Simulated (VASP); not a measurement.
Set up this calculation in VASP 6.6.1, as the native input.

```
Task                   : relaxation of the atoms
Functional             : PBE
Potentials or basis    : VASP PAW PBE potentials, release 64 (Ir)
Cutoff                 : 520 eV
k mesh                 : 15 × 15 × 1
Occupations            : fermi-dirac, width 0.1 eV
Spin                   : no spin polarisation
Dipole correction      : yes
Further INCAR settings : ALGO = Normal; EDIFF = 1e-06; IBRION = 2; EDIFFG = -0.01; NSW = 60
```

The structure of Ir lies in POSCAR:

```
Ir
1.0
    2.7380282313      0.0000000000      0.0000000000
   -1.3690141156      2.3712020046      0.0000000000
    0.0000000000      0.0000000000     24.9424000000
Ir
5
Direct
    0.8333333330      0.1666666670      0.3207397294
    0.1666666670      0.8333333330      0.4103698644
    0.5000000000      0.5000000000      0.5000000000
    0.8333333330      0.1666666670      0.5896301356
    0.1666666670      0.8333333330      0.6792602706
```

The input as run:

INCAR

```
PREC = Accurate
ENCUT = 520
EDIFF = 1E-6
ISMEAR = -1
SIGMA = 0.1
LREAL = False
LASPH = True
NELM = 60
ALGO = Normal
ISIF = 2
LWAVE = False
LCHARG = False
LDIPOL = True
IDIPOL = 3
DIPOL = 0.5 0.5 0.500
GGA = PE
IBRION = 2
NSW = 60
EDIFFG = -0.01
```

KPOINTS

```
regular mesh
0
Gamma
  15 15 1
```

Potentials or basis: VASP PAW PBE potentials, release 64 (Ir).

Launch:

```console
$ cat potpaw_PBE.64/Ir/POTCAR > POTCAR
$ mpirun -np 1 vasp_std > vasp.out
```

It gave:

| Property | Result |
| --- | --- |
| Energy gained by relaxing | 4.0 meV/atom |
| Ionic steps | 5 |
| Largest force after relaxing | 0.006 eV/Å |

Caveat: the highest band is partly filled, so the run has too few bands.

Run time: 15 min on 1 thread of Oxide Virtual Turin-like Processor, with other jobs on the host, peak memory 0.28 GiB.
